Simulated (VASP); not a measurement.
# CsPbCl3 (Pm-3m) in VASP: notebook

CsPbCl3 is run at these levels: LDA; tasks: single point, relaxation of volume and atoms at fixed shape.

All numbers are computed with VASP 6.6.1; they aren't measurements. Logs are shortened: lines on timing, memory, paths and dates and some standing lists are left out, and cuts for length are marked.

### Step 1. The cell of the first run

Symmetry: Pm-3m, No. 221, cubic system. Conventional cell: a = 5.498 Å, b = 5.498 Å, c = 5.498 Å, α = 90.00°, β = 90.00°, γ = 90.00°. Within 5.1 Å of Cs (site symmetry m-3m) lie 12 Cl at 3.89 Å and 8 Pb at 4.76 Å. Pb (site symmetry m-3m) has 6 Cl at 2.75 Å within 3.6 Å. Within 3.6 Å of Cl (site symmetry 4/mmm) lie 2 Pb at 2.75 Å.

### Step 2. Single point, LDA

INCAR

```
SYSTEM = CsPbCl3
PREC = Accurate
ENCUT = 500
EDIFF = 1E-6
ISMEAR = 0
SIGMA = 0.01
LREAL = .FALSE.
LASPH = .TRUE.
NELM = 120
ALGO = Normal
ISIF = 2
LWAVE = .FALSE.
LCHARG = .TRUE.
GGA = CA
LELF = .TRUE.
LVHAR = .TRUE.
NBANDS = 30
GGA_COMPAT = .FALSE.
```

KPOINTS

```
regular mesh
0
G
  3 3 3
  0 0 0
```

POSCAR

```
CsPbCl3
1.0
    5.4980955973      0.0000000000      0.0000000000
    0.0000000000      5.4980955973      0.0000000000
    0.0000000000      0.0000000000      5.4980955973
Cs Pb Cl
1 1 3
Direct
    0.0000000000      0.0000000000      0.0000000000
    0.5000000000      0.5000000000      0.5000000000
    0.5000000000      0.5000000000      0.0000000000
    0.0000000000      0.5000000000      0.5000000000
    0.5000000000      0.0000000000      0.5000000000
```

Potentials or basis: VASP PAW LDA potentials, release 64 (Cs_sv, Pb_d, Cl).

On the command line:

```
$ cat potpaw_LDA.64/Cs_sv/POTCAR potpaw_LDA.64/Pb_d/POTCAR potpaw_LDA.64/Cl/POTCAR > POTCAR
$ mpirun -np 1 vasp_std > vasp.out
```

OUTCAR:

```text
SYSTEM = CsPbCl3
   PREC = Accurate
   ENCUT = 500
   EDIFF = 1E-6
   ISMEAR = 0
   LREAL = .FALSE.
   LASPH = .TRUE.
   NELM = 120
   ISIF = 2
   GGA = CA

 ion  position               nearest neighbor table
   1  0.000  0.000  0.000-
   2  0.500  0.500  0.500-   3 2.75   4 2.75   5 2.75   3 2.75   5 2.75   4 2.75
   3  0.500  0.500  0.000-   2 2.75   2 2.75
   4  0.000  0.500  0.500-   2 2.75   2 2.75
   5  0.500  0.000  0.500-   2 2.75   2 2.75

  LATTYP: Found a simple cubic cell.
 ALAT       =     5.4980955973

  Lattice vectors:

 A1 = (   5.4980955973,   0.0000000000,   0.0000000000)
 A2 = (   0.0000000000,   5.4980955973,   0.0000000000)
 A3 = (   0.0000000000,   0.0000000000,   5.4980955973)

Analysis of symmetry for initial positions (statically):
=====================================================================
 Subroutine PRICEL returns:
 Original cell was already a primitive cell.

 Routine SETGRP: Setting up the symmetry group for a
 simple cubic supercell.

 Subroutine GETGRP returns: Found 48 space group operations
 (whereof 48 operations were pure point group operations)
 out of a pool of 48 trial point group operations.

The static configuration has the point symmetry O_h .

Analysis of symmetry for dynamics (positions and initial velocities):
=====================================================================
 Subroutine PRICEL returns:
 Original cell was already a primitive cell.

 Routine SETGRP: Setting up the symmetry group for a
 simple cubic supercell.

 Subroutine GETGRP returns: Found 48 space group operations
 (whereof 48 operations were pure point group operations)
 out of a pool of 48 trial point group operations.

The dynamic configuration has the point symmetry O_h .

 Subroutine INISYM returns: Found 48 space group operations
 (whereof 48 operations are pure point group operations),
 and found     1 'primitive' translations

----------------------------------------------------------------------------------------

                                     Primitive cell

  volume of cell :     166.2022

  direct lattice vectors                    reciprocal lattice vectors
     5.498095597  0.000000000  0.000000000     0.181881159  0.000000000  0.000000000
     0.000000000  5.498095597  0.000000000     0.000000000  0.181881159  0.000000000
     0.000000000  0.000000000  5.498095597     0.000000000  0.000000000  0.181881159

  length of vectors
     5.498095597  5.498095597  5.498095597     0.181881159  0.181881159  0.181881159

  position of ions in fractional coordinates (direct lattice)
     0.000000000  0.000000000  0.000000000
     0.500000000  0.500000000  0.500000000
     0.500000000  0.500000000  0.000000000
     0.000000000  0.500000000  0.500000000
     0.500000000  0.000000000  0.500000000

  ion indices of the primitive-cell ions
   primitive index   ion index
                 1           1
                 2           2
                 3           3
                 4           4
                 5           5

----------------------------------------------------------------------------------------

 KPOINTS: regular mesh

Automatic generation of k-mesh.
 Grid dimensions read from file:
 generate k-points for:    3    3    3

 Generating k-lattice:

  Cartesian coordinates                     Fractional coordinates (reciprocal lattice)
     0.060627053  0.000000000  0.000000000     0.333333333  0.000000000  0.000000000
     0.000000000  0.060627053  0.000000000     0.000000000  0.333333333  0.000000000
     0.000000000  0.000000000  0.060627053     0.000000000  0.000000000  0.333333333

  Length of vectors
     0.060627053  0.060627053  0.060627053

  Shift w.r.t. Gamma in fractional coordinates (k-lattice)
     0.000000000  0.000000000  0.000000000

 Subroutine IBZKPT returns following result:
 ===========================================

 Found      4 irreducible k-points:

 Following reciprocal coordinates:
            Coordinates               Weight
  0.000000  0.000000  0.000000      1.000000
  0.333333  0.000000  0.000000      6.000000
  0.333333  0.333333  0.000000     12.000000
  0.333333  0.333333  0.333333      8.000000
   k-points           NKPTS =      4   k-points in BZ     NKDIM =      4   number of bands    NBANDS=     30
   number of dos      NEDOS =    301   number of ions     NIONS =      5
   total plane-waves  NPLWV =  64000
   dimension x,y,z NGX =    40 NGY =   40 NGZ =   40
   dimension x,y,z NGXF=    80 NGYF=   80 NGZF=   80
   ions per type =               1   1   3
   NGX,Y,Z   is equivalent  to a cutoff of  12.09, 12.09, 12.09 a.u.
   NGXF,Y,Z  is equivalent  to a cutoff of  24.19, 24.19, 24.19 a.u.
 SYSTEM =  CsPbCl3
   PREC   = accura    normal or accurate (medium, high low for compatibility)
   ISTART =      0    job   : 0-new  1-cont  2-samecut
   ICHARG =      2    charge: 1-file 2-atom 10-const
   ISPIN  =      1    spin polarized calculation?
   LNONCOLLINEAR =      F non collinear calculations
   LSORBIT =      F    spin-orbit coupling
   LASPH  =      T    aspherical Exc in radial PAW
   ENCUT  =  500.0 eV  36.75 Ry    6.06 a.u.  10.02 10.02 10.02*2*pi/ulx,y,z
   NELM   =    120;   NELMIN=  2; NELMDL= -5     # of ELM steps
   EDIFF  = 0.1E-05   stopping-criterion for ELM
   LREAL  =      F    real-space projection
[... 7 lines left out ...]
   TEBEG  =    0.0;   TEEND  =   0.0 temperature during run
   PSTRESS=    0.0 pullay stress
   NELECT =      44.0000    total number of electrons
   NUPDOWN=      -1.0000    fix difference up-down
   EMIN   =  10.00;   EMAX   =-10.00  energy-range for DOS
   EFERMI =   0.00;   METHOD = LEGACY
   ISMEAR =     0;   SIGMA  =   0.01  broadening in eV -4-tet -1-fermi 0-gaus
   EFERMI_NEDOS =   21; number of points for ismear=-14 and -15
   IALGO  =     38    algorithm
   IMIX   =      4    mixing-type and parameters
     AMIX     =   0.40;   BMIX     =  1.00
     AMIX_MAG =   1.60;   BMIX_MAG =  1.00
  volume/ion in A,a.u.               =      33.24       224.32
  Fermi-wavevector in a.u.,A,eV,Ry     =   1.051187  1.986456 15.034366  1.104995
  Thomas-Fermi vector in A             =   2.186220
   LORBIT       =      0    0 simple, 1 ext, 2 COOP (PROOUT), +10 PAW based schemes
   GGA     = CA    functional components
   LHFCALC =     F    Hartree Fock is set to
   AEXX    =    0.0000 exact exchange contribution
   IVDW    =     0    specifies the selected vdW correction
   LEPSILON=     F    determine dielectric tensor
   LRPA    =     F    only Hartree local field effects (RPA)
 non-spin polarized calculation
 Gauss-broadening in eV      SIGMA  =   0.01
  energy-cutoff  :      500.00
  volume of cell :      166.20
 maximum number of plane-waves:      4220
   NGX = 21   NGY = 21   NGZ = 21

 number of electron      43.9999995 magnetization

 Free energy of the ion-electron system (eV)
  ---------------------------------------------------
  ext. energy  EPLUGINS =         0.00000000
  ---------------------------------------------------
  free energy    TOTEN  =       -19.55235300 eV

  energy without entropy =      -19.55235300  energy(sigma->0) =      -19.55235300

 E-fermi :   0.9131     XC(G=0):  -8.5281

 val. band max:        0.8459786430   @ k =   0.3333   0.3333   0.3333
 cond. band min:       4.9524543002   @ k =   0.3333   0.3333   0.3333
 fundamental gap:      4.1064756572
 Fermi energy:         0.9130974774

 k-point     1 :       0.0000    0.0000    0.0000
  band No.  band energies     occupation
      1     -19.2603      2.00000
      2     -14.7527      2.00000
      3     -14.7527      2.00000
      4     -14.3964      2.00000
      5     -14.3964      2.00000
      6     -14.3964      2.00000
      7     -13.3379      2.00000
      8     -12.2215      2.00000
      9     -12.2215      2.00000
     10      -6.0901      2.00000
     11      -6.0901      2.00000
     12      -6.0901      2.00000
     13      -4.5181      2.00000
     14      -2.9856      2.00000
     15      -2.9856      2.00000
     16      -2.9856      2.00000
     17      -0.7759      2.00000
     18      -0.7759      2.00000
     19      -0.7759      2.00000
     20      -0.6326      2.00000
     21      -0.6326      2.00000
     22      -0.6326      2.00000
     23       4.9918      0.00000
     24       5.9021      0.00000
     25       5.9021      0.00000
     26       6.9082      0.00000
     27       6.9082      0.00000
     28       6.9082      0.00000
     29       8.4607      0.00000
     30       8.4607      0.00000

 k-point     2 :       0.3333    0.0000    0.0000
  band No.  band energies     occupation
      1     -19.2577      2.00000
      2     -14.7523      2.00000
      3     -14.6492      2.00000
      4     -14.3981      2.00000
      5     -14.3981      2.00000
      6     -14.3964      2.00000
      7     -13.1675      2.00000
      8     -12.5826      2.00000
      9     -12.2193      2.00000
     10      -6.0663      2.00000
     11      -6.0637      2.00000
     12      -6.0637      2.00000
     13      -5.4842      2.00000
     14      -2.9355      2.00000
     15      -2.9355      2.00000
     16      -1.5428      2.00000
     17      -0.8903      2.00000
     18      -0.8568      2.00000
     19      -0.8568      2.00000
     20      -0.7394      2.00000
     21      -0.7394      2.00000
     22      -0.1640      2.00000
     23       5.7715      0.00000
     24       6.2645      0.00000
     25       6.6332      0.00000
     26       6.7385      0.00000
     27       7.2809      0.00000
     28       7.3167      0.00000
     29       7.3167      0.00000
     30       8.5811      0.00000

 k-point     3 :       0.3333    0.3333    0.0000
  band No.  band energies     occupation
      1     -19.2555      2.00000
      2     -14.7053      2.00000
      3     -14.5771      2.00000
      4     -14.3998      2.00000
      5     -14.3981      2.00000
      6     -14.3981      2.00000
      7     -13.0444      2.00000
      8     -12.6654      2.00000
      9     -12.4342      2.00000
     10      -6.2229      2.00000
     11      -6.1019      2.00000
     12      -6.0741      2.00000
     13      -6.0442      2.00000
     14      -2.8359      2.00000
     15      -1.6492      2.00000
     16      -1.6099      2.00000
     17      -1.1153      2.00000
     18      -0.9453      2.00000
     19      -0.8833      2.00000
     20      -0.7566      2.00000
     21      -0.4321      2.00000
     22       0.4068      2.00000
     23       5.4771      0.00000
     24       5.5788      0.00000
     25       6.7684      0.00000
     26       7.1166      0.00000
     27       7.1202      0.00000
     28       7.4891      0.00000
     29       7.8180      0.00000
     30       8.1278      0.00000

 k-point     4 :       0.3333    0.3333    0.3333
  band No.  band energies     occupation
      1     -19.2536      2.00000
      2     -14.5769      2.00000
      3     -14.5769      2.00000
      4     -14.3998      2.00000
      5     -14.3998      2.00000
      6     -14.3997      2.00000
      7     -12.9678      2.00000
      8     -12.6602      2.00000
      9     -12.6602      2.00000
     10      -6.8775      2.00000
     11      -6.1292      2.00000
     12      -6.1292      2.00000
     13      -6.0866      2.00000
     14      -1.5421      2.00000
     15      -1.5421      2.00000
     16      -1.5266      2.00000
     17      -1.2482      2.00000
     18      -1.2482      2.00000
     19      -0.4591      2.00000
     20      -0.4591      2.00000
     21      -0.4142      2.00000
     22       0.8460      2.00000
     23       4.9525      0.00000
     24       4.9525      0.00000
     25       5.2110      0.00000
     26       6.9111      0.00000
     27       7.5461      0.00000
     28       7.5461      0.00000
     29       7.9739      0.00000
     30       8.2630      0.00000

------------------------ aborting loop because EDIFF is reached ----------------------------------------

  FORCE on cell =-STRESS in cart. coord.  units (eV):
  Direction    XX          YY          ZZ          XY          YZ          ZX
  --------------------------------------------------------------------------------------
  -------------------------------------------------------------------------------------
  Total        0.0035128      0.0035128      0.0035128     -0.0000000      0.0000000     -0.0000000
  in kB        0.0338627      0.0338627      0.0338627     -0.0000000      0.0000000     -0.0000000
  external PRESSURE =       0.0338627 kB  Pullay stress =       0.0000000 kB

 VOLUME and BASIS-vectors are now :
 -----------------------------------------------------------------------------
  energy-cutoff  :      500.00
  volume of cell :      166.20
      direct lattice vectors                 reciprocal lattice vectors
     5.498095597  0.000000000  0.000000000     0.181881159  0.000000000  0.000000000
     0.000000000  5.498095597  0.000000000     0.000000000  0.181881159  0.000000000
     0.000000000  0.000000000  5.498095597     0.000000000  0.000000000  0.181881159

 POSITION                                       TOTAL-FORCE (eV/Angst)
 -----------------------------------------------------------------------------------
      0.00000      0.00000      0.00000         0.000000      0.000000      0.000000
      2.74905      2.74905      2.74905         0.000000      0.000000      0.000000
      2.74905      2.74905      0.00000         0.000000      0.000000      0.000000
      0.00000      2.74905      2.74905         0.000000      0.000000      0.000000
      2.74905      0.00000      2.74905         0.000000      0.000000      0.000000
 -----------------------------------------------------------------------------------
    total drift:                               -0.000000      0.000000     -0.000000

  FREE ENERGIE OF THE ION-ELECTRON SYSTEM (eV)
  ---------------------------------------------------
  free  energy   TOTEN  =       -19.5523529974 eV

  energy  without entropy=      -19.5523529974  energy(sigma->0) =      -19.55235300
```

It took 25 s on 1 thread of Intel Xeon 8481C, shared host; peak memory 0.2 GiB.

Results:

| Item | Value |
| --- | --- |
| Free energy | -19.5524 eV |
| Pressure | 0.0 GPa |
| Band gap on the k mesh | 4.11 eV |

Caveat: spin-orbit coupling is left out, which moves the levels of the heavy elements; an odd mesh through Γ misses points on the zone boundary, where band edges can lie. A hybrid or GW would open this gap; LDA tends to underestimate it.

### Step 3. Relaxation of volume and atoms at fixed shape, LDA

This run uses another cell than the first one, of 35.22 Å³/atom.

INCAR

```
SYSTEM = CsPbCl3
PREC     = Accurate       ! precision mode
ENCUT    = 500            ! plane-wave cutoff, eV
EDIFF    = 1E-7           ! SCF threshold, eV
ISMEAR   = 0              ! smearing method
SIGMA    = 0.01           ! smearing width, eV
LREAL    = .FALSE.        ! projectors in reciprocal space
LASPH    = .TRUE.         ! aspherical terms in the spheres
NELM     = 120            ! most SCF steps
ALGO     = Normal         ! electronic algorithm
ISIF     = 8              ! what is computed and relaxed
LWAVE    = .FALSE.        ! write WAVECAR
LCHARG   = .FALSE.        ! write CHGCAR
IBRION   = 2              ! ionic algorithm
NSW      = 80             ! ionic steps
EDIFFG   = -0.05          ! ionic threshold
GGA_COMPAT= .FALSE.      
NELMIN   = 4
```

KPOINTS is that of step 2.

Changes to POSCAR since step 2:

```diff
@@ -2,5 +2,5 @@
 1.0
-    5.4980955973      0.0000000000      0.0000000000
-    0.0000000000      5.4980955973      0.0000000000
-    0.0000000000      0.0000000000      5.4980955973
+    5.6050000000      0.0000000000      0.0000000000
+    0.0000000000      5.6050000000      0.0000000000
+    0.0000000000      0.0000000000      5.6050000000
 Cs Pb Cl
```

Potentials or basis: VASP PAW LDA potentials, release 64 (Cs_sv, Pb_d, Cl).

On the command line:

```
$ cat potpaw_LDA.64/Cs_sv/POTCAR potpaw_LDA.64/Pb_d/POTCAR potpaw_LDA.64/Cl/POTCAR > POTCAR
$ mpirun -np 1 vasp_std > vasp.out
```

Run time: 54 s. Hardware: 1 thread of Intel Xeon (Emerald Rapids), shared host; peak memory 0.22 GiB.

Results (log left out):

```
Free energy                           : -19.5558 eV
Relaxed volume                        : 33.26 Å³/atom
Relaxed cell                          : a = 5.499 Å, b = 5.499 Å, c = 5.499 Å, α = 90.00°, β = 90.00°, γ = 90.00°
Space group after relaxing (to 0.1 Å) : Pm-3m (No. 221)
Energy gained by relaxing             : 9.7 meV/atom
Ionic steps                           : 3
Pressure after relaxing               : 0.0 GPa
Band gap on the k mesh                : 4.11 eV
```

The path:
| step | energy change (eV) | largest force (eV/Å) | pressure (GPa) | volume (Å³) |
| --- | --- | --- | --- | --- |
| 1 | 0.0000 | 0.0000 | -1.50 | 176.09 |
| 2 | -0.0473 | 0.0000 | -0.27 | 167.79 |
| 3 | -0.0485 | 0.0000 | 0.00 | 166.32 |

Final structure:
```yaml
crystal:
  lattice:
    - [5.49942, 0.00000, 0.00000]
    - [0.00000, 5.49942, 0.00000]
    - [0.00000, 0.00000, 5.49942]
  atoms:
    - { symbol: Cs, position: [0.00000, 0.00000, 0.00000] }
    - { symbol: Pb, position: [0.50000, 0.50000, 0.50000] }
    - { symbol: Cl, position: [0.50000, 0.50000, 0.00000] }
    - { symbol: Cl, position: [0.00000, 0.50000, 0.50000] }
    - { symbol: Cl, position: [0.50000, 0.00000, 0.50000] }
```

Levels at points of the mesh, in eV from the valence-band top:
```
           k point  band 19  band 20  band 21  band 22  band 23  band 24  band 25  band 26
(0.00, 0.00, 0.00)    -1.62    -1.47    -1.47    -1.47     4.15     5.06     5.06     6.07
```

Caveat: spin-orbit coupling is left out, which moves the levels of the heavy elements; an odd mesh through Γ misses points on the zone boundary, where band edges can lie. Zero-point motion and thermal expansion aren't in these numbers.
